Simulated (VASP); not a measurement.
# BN (P6_3mc) in VASP: a series of runs

Aim: see how the results for BN move with the level of theory and the settings. Levels: PBEsol, PBE. Tasks: G0W0 quasiparticle levels.

Program: VASP 6.6.1. These are calculated values, not measurements. Logs are shortened: lines on timing, memory, paths and dates and some standing lists are left out, and cuts for length are marked.

## 1. The cell of the first run

Symmetry: P6_3mc, No. 186, hexagonal system. The conventional cell has a = 2.544 Å, b = 2.544 Å, c = 4.208 Å, α = 90.00°, β = 90.00°, γ = 120.00°. B (site symmetry 3m) has 4 N at 1.56 to 1.58 Å within 2.1 Å. N (site symmetry 3m) has 4 B at 1.56 to 1.58 Å within 2.1 Å.

## 2. G0W0 quasiparticle levels, PBEsol

The input, POSCAR:

```
BN
1.0
    2.5439493101      0.0000000000      0.0000000000
   -1.2719746550      2.2031247285      0.0000000000
    0.0000000000      0.0000000000      4.2078167837
B N
2 2
Direct
    0.6666666667      0.3333333333      0.0002035745
    0.3333333333      0.6666666667      0.5002035745
    0.6666666667      0.3333333333      0.3747964255
    0.3333333333      0.6666666667      0.8747964255
```

The input, INCAR.step1:

```
SYSTEM = BN
PREC     = Accurate       ! precision mode
ENCUT    = 500            ! plane-wave cutoff, eV
EDIFF    = 1E-8           ! SCF threshold, eV
ISMEAR   = 0              ! smearing method
SIGMA    = 0.01           ! smearing width, eV
LREAL    = .False.        ! projectors in reciprocal space
LASPH    = .True.         ! aspherical terms in the spheres
NELM     = 100            ! most SCF steps
ALGO     = Normal         ! electronic algorithm
LWAVE    = .True.         ! write WAVECAR
LCHARG   = .False.        ! write CHGCAR
GGA      = PS             ! functional
```

The input, INCAR.step2:

```
SYSTEM = BN
PREC     = Accurate       ! precision mode
ENCUT    = 500            ! plane-wave cutoff, eV
EDIFF    = 1E-8           ! SCF threshold, eV
ISMEAR   = 0              ! smearing method
SIGMA    = 0.01           ! smearing width, eV
LREAL    = .False.        ! projectors in reciprocal space
LASPH    = .True.         ! aspherical terms in the spheres
NELM     = 1              ! most SCF steps
ALGO     = Exact          ! electronic algorithm
LWAVE    = .True.         ! write WAVECAR
LCHARG   = .False.        ! write CHGCAR
GGA      = PS             ! functional
NBANDS   = 39             ! bands
LOPTICS  = .True.         ! frequency-dependent dielectric function
ISTART   = 1
```

The input, INCAR.step3:

```
SYSTEM = BN
PREC     = Accurate       ! precision mode
ENCUT    = 500            ! plane-wave cutoff, eV
EDIFF    = 1E-8           ! SCF threshold, eV
ISMEAR   = 0              ! smearing method
SIGMA    = 0.01           ! smearing width, eV
LREAL    = .False.        ! projectors in reciprocal space
LASPH    = .True.         ! aspherical terms in the spheres
ALGO     = EVGW0          ! electronic algorithm
LWAVE    = .False.        ! write WAVECAR
LCHARG   = .False.        ! write CHGCAR
GGA      = PS             ! functional
NELMGW   = 1            
NBANDS   = 39             ! bands
ENCUTGW  = 60             ! cutoff of the response function
NOMEGA   = 48             ! frequency points
PRECFOCK = Fast         
ISTART   = 1            
NBANDSGW = 16
```

The input, KPOINTS:

```
Automatic mesh
0
Gamma
  9 9 4
  0 0 0
```

Potentials or basis: VASP PAW PBE potentials, release 64 (B_GW, N_GW).

Launch:

```
$ cat potpaw_PBE.64/B_GW/POTCAR potpaw_PBE.64/N_GW/POTCAR > POTCAR
$ cp INCAR.step1 INCAR
$ mpirun -np 1 vasp_std > vasp.out
$ cp INCAR.step2 INCAR
$ mpirun -np 1 vasp_std > vasp.out
$ cp INCAR.step3 INCAR
$ mpirun -np 1 vasp_std > vasp.out
```

OUTCAR:

```text
SYSTEM = BN
   PREC = Accurate
   ENCUT = 500
   EDIFF = 1E-8
   ISMEAR = 0
   LREAL = .False.
   LASPH = .True.
   GGA = PS
   NELMGW = 1
   ENCUTGW = 60
   PRECFOCK = Fast
   ISTART = 1

 ion  position               nearest neighbor table
   1  0.667  0.333  0.000-   4 1.56   4 1.56   4 1.56   3 1.58
   2  0.333  0.667  0.500-   3 1.56   3 1.56   3 1.56   4 1.58
   3  0.667  0.333  0.375-   2 1.56   2 1.56   2 1.56   1 1.58
   4  0.333  0.667  0.875-   1 1.56   1 1.56   1 1.56   2 1.58

  LATTYP: Found a hexagonal cell.
 ALAT       =     2.5439493101
 C/A-ratio  =     1.6540489887

  Lattice vectors:

 A1 = (   2.5439493101,   0.0000000000,   0.0000000000)
 A2 = (  -1.2719746550,   2.2031247285,   0.0000000000)
 A3 = (   0.0000000000,   0.0000000000,   4.2078167837)

Analysis of symmetry for initial positions (statically):
=====================================================================
 Subroutine PRICEL returns:
 Original cell was already a primitive cell.

 Routine SETGRP: Setting up the symmetry group for a
 hexagonal supercell.

 Subroutine GETGRP returns: Found 12 space group operations
 (whereof  6 operations were pure point group operations)
 out of a pool of 24 trial point group operations.

The static configuration has the point symmetry C_3v.
 The point group associated with its full space group is C_6v.

Analysis of symmetry for dynamics (positions and initial velocities):
=====================================================================
 Subroutine PRICEL returns:
 Original cell was already a primitive cell.

 Routine SETGRP: Setting up the symmetry group for a
 hexagonal supercell.

 Subroutine GETGRP returns: Found 12 space group operations
 (whereof  6 operations were pure point group operations)
 out of a pool of 24 trial point group operations.

The dynamic configuration has the point symmetry C_3v.
 The point group associated with its full space group is C_6v.

 Subroutine INISYM returns: Found 12 space group operations
 (whereof  6 operations are pure point group operations),
 and found     1 'primitive' translations

----------------------------------------------------------------------------------------

                                     Primitive cell

  volume of cell :      23.5833

  direct lattice vectors                    reciprocal lattice vectors
     2.543949310  0.000000000  0.000000000     0.393089593  0.226950383  0.000000000
    -1.271974655  2.203124729  0.000000000     0.000000000  0.453900765  0.000000000
     0.000000000  0.000000000  4.207816784     0.000000000  0.000000000  0.237652933

  length of vectors
     2.543949310  2.543949310  4.207816784     0.453900765  0.453900765  0.237652933

  position of ions in fractional coordinates (direct lattice)
     0.666666667  0.333333333  0.000203574
     0.333333333  0.666666667  0.500203574
     0.666666667  0.333333333  0.374796426
     0.333333333  0.666666667  0.874796426

  ion indices of the primitive-cell ions
   primitive index   ion index
                 1           1
                 2           2
                 3           3
                 4           4

----------------------------------------------------------------------------------------

 KPOINTS: Automatic mesh

Automatic generation of k-mesh.
 Grid dimensions read from file:
 generate k-points for:    9    9    4

 Generating k-lattice:

  Cartesian coordinates                     Fractional coordinates (reciprocal lattice)
     0.043676621  0.025216709  0.000000000     0.111111111 -0.000000000  0.000000000
     0.000000000  0.050433418  0.000000000     0.000000000  0.111111111  0.000000000
     0.000000000  0.000000000  0.059413233     0.000000000  0.000000000  0.250000000

  Length of vectors
     0.050433418  0.050433418  0.059413233

  Shift w.r.t. Gamma in fractional coordinates (k-lattice)
     0.000000000  0.000000000  0.000000000

 Subroutine IBZKPT returns following result:
 ===========================================

 Found     36 irreducible k-points:

 Following reciprocal coordinates:
            Coordinates               Weight
  0.000000  0.000000  0.000000      1.000000
  0.111111  0.000000  0.000000      6.000000
  0.222222  0.000000  0.000000      6.000000
  0.333333  0.000000  0.000000      6.000000
  0.444444  0.000000  0.000000      6.000000
  0.111111  0.111111  0.000000      6.000000
[... 16 lines left out ...]
  0.333333  0.222222  0.250000     24.000000
  0.333333  0.333333  0.250000      4.000000
 [... further k-points ...]
   k-points           NKPTS =     36   k-points in BZ     NKDIM =    324   number of bands    NBANDS=     39
   number of dos      NEDOS =    301   number of ions     NIONS =      4
   total plane-waves  NPLWV =  12800
   dimension x,y,z NGX =    20 NGY =   20 NGZ =   32
   dimension x,y,z NGXF=    40 NGYF=   40 NGZF=   64
   ions per type =               2   2
   NGX,Y,Z   is equivalent  to a cutoff of  13.07, 13.07, 12.64 a.u.
   NGXF,Y,Z  is equivalent  to a cutoff of  26.14, 26.14, 25.29 a.u.
 SYSTEM =  BN
   PREC   = accura    normal or accurate (medium, high low for compatibility)
   ISTART =      1    job   : 0-new  1-cont  2-samecut
   ICHARG =      0    charge: 1-file 2-atom 10-const
   ISPIN  =      1    spin polarized calculation?
   LNONCOLLINEAR =      F non collinear calculations
   LSORBIT =      F    spin-orbit coupling
   LASPH  =      T    aspherical Exc in radial PAW
   ENCUT  =  500.0 eV  36.75 Ry    6.06 a.u.   4.64  4.64  7.67*2*pi/ulx,y,z
   NELM   =     60;   NELMIN=  2; NELMDL=  0     # of ELM steps
   EDIFF  = 0.1E-07   stopping-criterion for ELM
   LREAL  =      F    real-space projection
   EDIFFG = 0.1E-06   stopping-criterion for IOM
   NSW    =      0    number of steps for IOM
   IBRION =     -1    ionic relax: 0-MD 1-quasi-New 2-CG
   NFREE  =      0    steps in history (QN), initial steepest desc. (CG)
   ISIF   =      0    stress and relaxation
   ISYM   =      3    0-nonsym 1-usesym 2-fastsym
   POTIM  = 0.5000    time-step for ionic-motion
   TEBEG  =    0.0;   TEEND  =   0.0 temperature during run
   PSTRESS=    0.0 pullay stress
   NELECT =      16.0000    total number of electrons
   NUPDOWN=      -1.0000    fix difference up-down
   EMIN   =  10.00;   EMAX   =-10.00  energy-range for DOS
   EFERMI =   0.00;   METHOD = LEGACY
   ISMEAR =     0;   SIGMA  =   0.01  broadening in eV -4-tet -1-fermi 0-gaus
   EFERMI_NEDOS =   21; number of points for ismear=-14 and -15
   IALGO  =     38    algorithm
   IMIX   =      4    mixing-type and parameters
     AMIX     =   0.40;   BMIX     =  1.00
     AMIX_MAG =   1.60;   BMIX_MAG =  1.00
  volume/ion in A,a.u.               =       5.90        39.79
  Fermi-wavevector in a.u.,A,eV,Ry     =   1.438512  2.718393 28.154749  2.069316
  Thomas-Fermi vector in A             =   2.557470
   LORBIT       =      0    0 simple, 1 ext, 2 COOP (PROOUT), +10 PAW based schemes
   GGA     = PS    functional components
   LHFCALC =     T    Hartree Fock is set to
   PRECFOCK=fast      Normal, Fast or Accurate (Low or Medium for compatibility)
   ENCUT4O =  -1.0   cutoff for four orbital integrals eV
   NKREDX  =     1    reduce k-point grid by
   NKREDY  =     1    reduce k-point grid by
   NKREDZ  =     1    reduce k-point grid by
   AEXX    =    1.0000 exact exchange contribution
   HFSCREEN=    0.0000 screening length (either q_TF or 0.3 A-1)
   HFSCREENC=   0.0000 screening length for correlation (either q_TF or 0.3 A-1)
   ENCUTFOCK=  -1.0 apply spherical cutoff to Coloumb kernel
   IVDW    =     0    specifies the selected vdW correction
   LEPSILON=     F    determine dielectric tensor
   LRPA    =     F    only Hartree local field effects (RPA)
   LRPAFORCE           =     F    calculate RPA forces
   ENCUTGW             =  60.0    cutoff for response function in eV
   ENCUTGWSOFT         =  48.0    soft cutoff for Coulomb kernel in GW response function in eV
   ENCUTLF             =  -1.0    cutoff for local field effects
   NELMGW              =     1    number of iterations in solving QP/BSE equation
   NELMHF              =     1    number of iterations in the inner HF iteration
   NKREDLFX            =     1    NKREDLFY  =   1   NKREDLFZ  =   1
 non-spin polarized calculation
 Gauss-broadening in eV      SIGMA  =   0.01
  energy-cutoff  :      500.00
  volume of cell :       23.58
 maximum number of plane-waves:       610
 NGX is ok and might be reduce to    20
  NGX = 12; NGY = 12; NGZ = 20
   NGX =  9   NGY =  9   NGZ = 15
 maximum number of plane-waves:        30
 NGX is ok and might be reduce to    10

 QP shifts <psi_nk| G(iteration)W_0 |psi_nk>: iteration 1
 for sc-GW calculations column KS-energies equals QP-energies in previous step
 and V_xc(KS)=  KS-energies - (<T + V_ion + V_H > + <T+V_H+V_ion>^1  + <V_x>^1)

 k-point   1 :       0.0000    0.0000    0.0000
  band No.  KS-energies  QP-energies   sigma(KS)   V_xc(KS)     V^pw_x(r,r')   Z            occupation Imag(sigma)

      1     -12.8543     -14.4170     -17.4723     -15.4523     -26.4493       0.7736       2.0000       1.4857
      2      -8.6415      -9.9924     -18.5088     -16.7278     -26.6845       0.7585       2.0000       0.8598
      3      -3.4340      -4.4888     -15.8994     -14.5229     -21.6594       0.7664       2.0000       0.3182
      4       5.4582       5.1286     -17.7329     -17.3336     -21.5421       0.8254       2.0000       0.1040
      5       5.4582       5.1286     -17.7329     -17.3336     -21.5421       0.8254       2.0000       0.1040
      6       7.3282       7.2255     -18.2297     -18.1064     -21.6694       0.8326       2.0000       0.0901
[... 8 lines left out ...]
     15      19.4763      21.7373     -11.9782     -14.7131      -7.0108       0.8267       0.0000      -0.1334
     16      23.7118      26.1860     -13.3848     -16.5144      -7.3824       0.7906       0.0000      -0.2471

 k-point   2 :       0.1111    0.0000    0.0000
  band No.  KS-energies  QP-energies   sigma(KS)   V_xc(KS)     V^pw_x(r,r')   Z            occupation Imag(sigma)

      1     -12.5843     -14.1260     -17.4858     -15.4943     -26.4128       0.7741       2.0000       1.4448
      2      -8.4349      -9.7809     -18.5610     -16.7844     -26.6830       0.7576       2.0000       0.8275
      3      -3.1665      -4.2108     -15.9275     -14.5678     -21.6044       0.7681       2.0000       0.3033
      4       4.2723       3.7794     -17.4434     -16.8419     -21.4342       0.8194       2.0000       0.1159
      5       4.9732       4.5888     -17.5662     -17.0989     -21.4362       0.8224       2.0000       0.1082
      6       6.6175       6.3832     -18.1948     -17.9123     -21.8381       0.8296       2.0000       0.0973
[... 8 lines left out ...]
     15      20.2443      22.5794     -12.1430     -14.9859      -7.0252       0.8214       0.0000      -0.1454
     16      23.2884      25.6331     -13.0032     -15.9436      -7.1972       0.7974       0.0000      -0.2268

 k-point   3 :       0.2222    0.0000    0.0000
  band No.  KS-energies  QP-energies   sigma(KS)   V_xc(KS)     V^pw_x(r,r')   Z            occupation Imag(sigma)

      1     -11.7903     -13.2689     -17.5485     -15.6309     -26.3204       0.7711       2.0000       1.3208
      2      -7.8711      -9.2067     -18.7269     -16.9617     -26.7055       0.7566       2.0000       0.7467
      3      -2.3834      -3.3934     -16.0162     -14.7111     -21.4571       0.7739       2.0000       0.2644
      4       1.7532       0.9802     -16.9903     -16.0298     -21.5186       0.8048       2.0000       0.1538
      5       3.9915       3.5011     -17.3278     -16.7281     -21.3687       0.8178       2.0000       0.1185
      6       4.4307       3.8907     -17.8892     -17.2301     -21.9724       0.8193       2.0000       0.1188
[... 394 lines left out ...]
      1      -8.2454      -9.5698     -18.4472     -16.6950     -26.4738       0.7558       2.0000       0.7897
      2      -7.1919      -8.5057     -18.9359     -17.1961     -26.7304       0.7552       2.0000       0.6593
      3      -1.7273      -2.7356     -16.3584     -15.0639     -21.7292       0.7789       2.0000       0.2429
      4      -0.7394      -1.7074     -16.6962     -15.4641     -21.8682       0.7857       2.0000       0.2116
      5       0.3618      -0.5034     -16.5932     -15.5053     -21.4002       0.7953       2.0000       0.1802
      6       2.1916       1.5078     -16.8067     -15.9621     -21.1249       0.8098       2.0000       0.1432
[... 8 lines left out ...]
     15      23.3155      25.7693     -12.7859     -15.8672      -6.8585       0.7964       0.0000      -0.2281
     16      24.2258      26.7868     -13.2125     -16.4487      -7.1692       0.7913       0.0000      -0.2487

 k-point  24 :       0.3333    0.3333    0.2500
  band No.  KS-energies  QP-energies   sigma(KS)   V_xc(KS)     V^pw_x(r,r')   Z            occupation Imag(sigma)

      1      -7.4037      -8.7205     -18.8656     -17.1195     -26.7208       0.7541       2.0000       0.6855
      2      -7.4037      -8.7205     -18.8656     -17.1195     -26.7208       0.7541       2.0000       0.6855
      3      -1.3717      -2.2978     -15.8557     -14.6771     -20.8148       0.7858       2.0000       0.2206
      4      -0.6780      -1.6644     -16.8170     -15.5592     -22.1017       0.7842       2.0000       0.2135
      5      -0.6780      -1.6644     -16.8170     -15.5592     -22.1017       0.7842       2.0000       0.2135
      6       1.2463       0.4891     -16.4266     -15.4854     -20.8504       0.8045       2.0000       0.1582
[... 8 lines left out ...]
     15      23.9982      26.5430     -13.2316     -16.4538      -7.1115       0.7898       0.0000      -0.2499
     16      23.9982      26.5430     -13.2316     -16.4538      -7.1115       0.7898       0.0000      -0.2499

 [... further k-points ...]
```

Wall time 5.4 min (1 thread of AMD EPYC 9R45 (Zen 5), shared host); peak memory 0.38 GiB.

Results:

```yaml
Quasiparticle_gap: 6.31 eV
Least_direct_quasiparticle_gap: 10.06 eV
Band_gap_of_the_starting_levels_on_the_mesh: 4.97 eV
Least_direct_gap_of_the_starting_levels_on_the_mesh: 8.20 eV
```

Caveat: the k points lie up to 0.37 Å⁻¹ apart; bands, screening cutoff and mesh are small and nothing is extrapolated, so the quasiparticle values aren't converged.

(Part 1 of 2 ends here.)
